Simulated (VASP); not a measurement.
A run of VASP 6.6.1 is set up as follows.

Contents of INCAR:

```
SYSTEM = Ti4O
  PREC = Accurate
  ENCUT = 520
  EDIFF = 1E-6
  ISMEAR = 0
  SIGMA = 0.1
  LREAL = .FALSE.
  LASPH = .TRUE.
  NELM = 60
  ALGO = Normal
  ISIF = 2
  LWAVE = .FALSE.
  LCHARG = .FALSE.
  LDIPOL = .TRUE.
  IDIPOL = 3
  DIPOL = 0.5 0.5 0.342
  GGA = PE
  IBRION = 2
  NSW = 36
  EDIFFG = -0.025
```

KPOINTS

```
regular mesh
0
G
  9 7 1
  0 0 0
```

The input POSCAR:

```
Ti4O
1.0
    2.9075446938      0.0000000000      0.0000000000
    0.0000000000      4.1118891392      0.0000000000
    0.0000000000      0.0000000000     19.6535692687
Ti O
4 1
Selective dynamics
Direct
    0.5000000000      0.5000000000      0.2035253722  F F F
    0.0000000000      0.0000000000      0.2774952616  F F F
    0.5000000000      0.5000000000      0.3439484703  F F F
    0.0000000000      0.0000000000      0.4148645550  F F F
    0.0000000000      0.4000000000      0.4687987786  F F T
```

Potentials or basis: VASP PAW PBE potentials, release 64 (Ti_sv, O).

Launch:

```console
$ cat potpaw_PBE.64/Ti_sv/POTCAR potpaw_PBE.64/O/POTCAR > POTCAR
$ mpirun -np 1 vasp_std > vasp.out
```

(1) What does it give for the band gap on the k mesh?

(2) What does it give for the energy gained by relaxing?

Results:

(1) zero (bands 27 and 28 overlap by 0.52 eV).

(2) 296.4 meV/atom.

The PBE relaxation behind this (5 atoms in its input) needed 26 min on one MPI rank of AMD EPYC (Zen 3). The host was shared, so the time is rough.
